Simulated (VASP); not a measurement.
Set up this calculation in VASP 6.6.1, as the native input.

```yaml
Task: single point
Functional: PBE
Dispersion: D3(BJ)
Potentials_or_basis: VASP PAW PBE potentials, release 64 (Si, C)
Cutoff: 520 eV
k_mesh: 9 × 9 × 1
Occupations: gaussian, width 0.1 eV
Spin: collinear spin
Starting_moments: "[0.2, 0.2, 0.2] μB"
Dipole_correction: yes
Further_INCAR_settings: ALGO = Normal; EDIFF = 1e-06; NBANDS = 17; NELMDL = -8
```

The structure of Si2C lies in POSCAR:

```
Si2C
1.0
    3.8475254770      0.0000000000      0.0000000000
   -1.9237627385      3.3320548047      0.0000000000
    0.0000000000      0.0000000000     15.9707979058
Si C
2 1
Direct
    0.3333333333      0.6666666667      0.2799357886
    0.6666666666      0.3333333333      0.2504571170
    0.5000000000      1.0000000000      0.3615623750
```

The input as run:

INCAR

```
SYSTEM = Si2C
PREC = Accurate
ENCUT = 520
EDIFF = 1E-6
ISMEAR = 0
SIGMA = 0.1
LREAL = .False.
LASPH = .True.
NELM = 200
ALGO = Normal
ISIF = 2
LWAVE = .False.
LCHARG = .True.
ISPIN = 2
MAGMOM = 0.2 0.2 0.2
LORBIT = 11
LDIPOL = .True.
IDIPOL = 3
DIPOL = 0.5 0.5 0.297
GGA = PE
IVDW = 12
LELF = .True.
LVHAR = .True.
LVACPOTAV = .True.
NBANDS = 17
GGA_COMPAT = .False.
NELMDL = -8
```

KPOINTS

```
Automatic mesh
0
Gamma
  9 9 1
  0 0 0
```

Potentials or basis: VASP PAW PBE potentials, release 64 (Si, C).

Run with:

```console
$ cat potpaw_PBE.64/Si/POTCAR potpaw_PBE.64/C/POTCAR > POTCAR
$ mpirun -np 1 vasp_std > vasp.out
```

It gave:

The largest force is 2.572 eV/Å and the net moment is 0.58 μB per cell. The site moments are Si +0.02, +0.05; C +0.21 μB and the valence electrons inside the program's atomic spheres are Si 1.79, 1.70; C 2.24. The dispersion energy per atom is -0.141 eV.

Caveat: a moment this small can come from the mesh or the smearing.

It took 6.1 min on 1 thread of Oxide Virtual Turin-like Processor, on a shared host, peak memory 0.44 GiB.
